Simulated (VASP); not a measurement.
# Mn3Si: single point with PBEsol

Crystal: Mn3Si.

```
CELL_PARAMETERS angstrom
0.00000 2.86100 2.86100
2.86100 0.00000 2.86100
2.86100 2.86100 0.00000
ATOMIC_POSITIONS crystal
Mn 0.50000 0.50000 0.50000
Mn 0.25000 0.25000 0.25000
Mn 0.75000 0.75000 0.75000
Si 0.00000 0.00000 0.00000
```

* Program: VASP 6.6.1
* Task: single point
* Functional: PBEsol
* Potentials or basis: VASP PAW PBE potentials, release 64 (Mn_pv, Si)
* Cutoff: 500 eV
* k mesh: 4 × 4 × 4
* Occupations: methfessel-paxton, width 0.02 eV
* Spin: collinear spin
* Starting moments: [2.23, 0.14, 0.14, 0.01] μB
* Fixed moment: 2.4 μB
* Dipole correction: no
* Further INCAR settings: ALGO = Normal; EDIFF = 1e-06; NBANDS = 34

The pressure is -19.3 GPa. The net moment is 2.40 μB per cell. The site moments are Mn +2.09, +0.12 (each value once); Si +0.01 μB. The valence electrons inside the program's atomic spheres are Mn 11.81, 11.91 (each value once); Si 1.60.

It took 58 s on 1 thread of Intel Xeon 8481C, with other jobs on the host, peak memory 0.19 GiB.

Caveat: the k points lie up to 0.48 Å⁻¹ apart; the PAW data sets were made with another functional, which shifts forces and pressure a little; the total moment is fixed, so each spin has its own Fermi level and the state may be an excited one.
